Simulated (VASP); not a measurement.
Wanted: the native input for a VASP 6.6.1 run.

```
Task                   : single point
Functional             : LDA
Potentials or basis    : VASP PAW LDA potentials, release 64 (Be, H)
Cutoff                 : 520 eV
k mesh                 : 4 × 4 × 3
Occupations            : gaussian, width 0.15 eV
Spin                   : no spin polarisation
Dipole correction      : no
Further INCAR settings : LREAL = Auto; ALGO = Normal; EDIFF = 1e-07; NBANDS = 30
```

The structure of Be16H (a cell with a defect) lies in POSCAR:

```
Be16H
1.0
   -2.2900000000     -3.9663960000      0.0000000000
    3.4350000000     -1.9831980000      0.0000000000
    0.0000000000      0.0000000000      7.1768600000
Be H
16 1
Direct
    0.7488107622      0.4984010613      0.0014865833
    0.4837938066      0.3193993645      0.2263234897
    0.7814331561      0.5244608231      0.5159742562
    0.5004085558      0.3342054127      0.7550413412
    0.4960015024     -0.0111765821     -0.0055887951
    0.2437609058      0.8299139663      0.2456943566
    0.5019488765     -0.0054346646      0.4980013544
    0.2488505995      0.8294098611      0.7467276776
    0.2426240212      0.5008451262     -0.0039150826
   -0.0003983972      0.3328397876      0.2486523354
    0.2505541045      0.4997318484      0.4983835549
    0.0042068770      0.3295620810      0.7535788632
   -0.0012889114      0.0009113225      0.0001822524
    0.7511864942      0.8354611562      0.2467881497
    0.0054911082      0.0068621944      0.5006590626
    0.7502635688      0.8400318989      0.7525505583
    0.5478926290      0.3651243436      0.4212955248
```

One way to write it, as run:

INCAR

```
ALGO = Normal
EDIFF = 1E-7
ENCUT = 520
GGA = CA
ISIF = 2
ISMEAR = 0
LASPH = True
LCHARG = False
LREAL = Auto
LWAVE = False
NBANDS = 30
NELM = 60
PREC = Accurate
SIGMA = 0.15
```

KPOINTS

```
k-points
0
Gamma
  4 4 3
```

Potentials or basis: VASP PAW LDA potentials, release 64 (Be, H).

Launch:

```sh
$ cat potpaw_LDA.64/Be/POTCAR potpaw_LDA.64/H/POTCAR > POTCAR
$ mpirun -np 1 vasp_std > vasp.out
```

It gave:

```yaml
Pressure: -4.3 GPa
Largest_force: 0.981 eV/Å
Band_gap_on_the_k_mesh: zero (an odd number of electrons rules out a gap without spin polarisation)
```

Caveat: the k points lie up to 0.40 Å⁻¹ apart, too coarse for converged energies and pressures of a metal.

It took 3 min on 1 thread of Intel Xeon 8259CL, on a shared host, peak memory 0.23 GiB.
